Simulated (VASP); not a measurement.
Write the native input for VASP 6.6.1 that does the following.

```yaml
Task: single point
Functional: PBE
Potentials_or_basis: VASP PAW PBE potentials, release 64 (Mn_pv)
Cutoff: 520 eV
k_mesh: 53 × 53 × 53
Occupations: fermi-dirac, width 0.0612256 eV
Spin: no spin polarisation
Dipole_correction: no
Further_INCAR_settings: ALGO = Normal; EDIFF = 1e-07; NBANDS = 12
```

The structure of Mn lies in POSCAR:

```
Mn
1.0
    0.0000000000      1.7634886360      1.7634886360
    1.7634886360      0.0000000000      1.7634886360
    1.7634886360      1.7634886360      0.0000000000
Mn
1
Direct
    0.0000000000      0.0000000000      0.0000000000
```

This isn't the form of Mn at room conditions, which is a 58-atom cubic cell.

The input as run:

INCAR

```
SYSTEM = Mn
PREC     = Accurate       ! precision mode
ENCUT    = 520            ! plane-wave cutoff, eV
EDIFF    = 1E-7           ! SCF threshold, eV
ISMEAR   = -1             ! smearing method
SIGMA    = 0.06122561905347299 ! smearing width, eV
LREAL    = .FALSE.        ! projectors in reciprocal space
LASPH    = .TRUE.         ! aspherical terms in the spheres
NELM     = 100            ! most SCF steps
ALGO     = Normal         ! electronic algorithm
ISIF     = 2              ! what is computed and relaxed
LWAVE    = .FALSE.        ! write WAVECAR
LCHARG   = .TRUE.         ! write CHGCAR
GGA      = PE             ! functional
LELF     = .TRUE.         ! ELF
LVHAR    = .TRUE.       
NBANDS   = 12             ! bands
```

KPOINTS

```
Automatic mesh
0
G
  53 53 53
  0 0 0
```

Potentials or basis: VASP PAW PBE potentials, release 64 (Mn_pv).

Command:

```console
$ cat potpaw_PBE.64/Mn_pv/POTCAR > POTCAR
$ mpirun -np 1 vasp_std > vasp.out
```

Results of the run:

| Item | Value |
| --- | --- |
| Pressure | -5.6 GPa |
| Band gap on the k mesh | zero (an odd number of electrons rules out a gap without spin polarisation) |

Caveat: the cell stands under tension; the run has no spin polarisation.

Run time: 9.3 min on 1 thread of Oxide Virtual Turin-like Processor, with other jobs on the host, peak memory 0.51 GiB.
